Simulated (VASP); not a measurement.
Crystal: Sr2FeCl.

```xyz
4
Lattice="1.9568 3.3892 0.0000 -1.9568 3.3892 0.0000 0.0000 -2.2595 7.0106" Properties=species:S:1:pos:R:3 pbc="T T T"
Fe    0.0000    2.2595    3.5053
Cl    0.0000    0.0000    0.0000
Sr    0.0000    0.0000    4.8541
Sr    0.0000    4.5190    2.1565
```

* Program: VASP 6.6.1
* Task: relaxation of cell and atoms
* Functional: PBE
* Potentials or basis: VASP PAW PBE potentials, release 64 (Fe, Cl, Sr_sv)
* Cutoff: 600 eV
* k mesh: 5 × 5 × 5
* Occupations: fermi-dirac, width 0.1 eV
* Spin: no spin polarisation

At the start: pressure 14.5 GPa; volume 23.25 Å³/atom.

**Question.** How do energy, volume and symmetry change on relaxing?

**Answer.** Over 11 steps the energy falls by 438.1 meV/atom and the volume is 28.66 Å³/atom (+23.3 %); space group R-3m (No. 166, to 0.05 Å).

Step by step:
| step | energy change (eV) | largest force (eV/Å) | pressure (GPa) | volume (Å³) |
| --- | --- | --- | --- | --- |
| 1 | 0.0000 | 3.0759 | 14.54 | 92.99 |
| 2 | -1.5698 | 0.6122 | -0.74 | 124.37 |
| 3 | -1.5700 | 0.5989 | -0.80 | 124.64 |
| 4 | -1.6312 | 0.4724 | -0.64 | 122.55 |
| 5 | -1.7242 | 0.1711 | -0.19 | 117.69 |
| 6 | -1.6605 | 0.6024 | 1.52 | 107.93 |
| 7 | -1.7444 | 0.0420 | 0.18 | 114.83 |
| 8 | -1.7449 | 0.0719 | 0.19 | 114.41 |
| 9 | -1.7501 | 0.0623 | -0.09 | 115.22 |
| 10 | -1.7508 | 0.0564 | -0.23 | 115.71 |
| 11 | -1.7523 | 0.0025 | -0.04 | 114.63 |

Final structure:
```
Fe Cl Sr
1.0
     2.00557    3.47374    0.00000
    -2.00557    3.47374    0.00000
     0.00000   -2.31583    8.22713
Fe Cl Sr
1 1 2
Direct
  0.50000 0.50000 0.50000
  0.00000 0.00000 0.00000
  0.24413 0.24413 0.73240
  0.75587 0.75587 0.26760
```

Caveat: the k points lie up to 0.37 Å⁻¹ apart in the final cell; the volume moved by over 15 % at a fixed basis, so the end points are rough; an odd number of electrons without spin polarisation forces a metal; a magnetic or distorted state may lie lower; the run has no spin polarisation.

Run time: the PBE cell relaxation behind this (4 atoms in its input) took 3.8 min of wall time on one MPI rank of Intel Xeon 6975P-C (Granite Rapids). Launch command: `mpirun -np 1 vasp_std > vasp.out`. The host was shared with other jobs, which can slow a run.
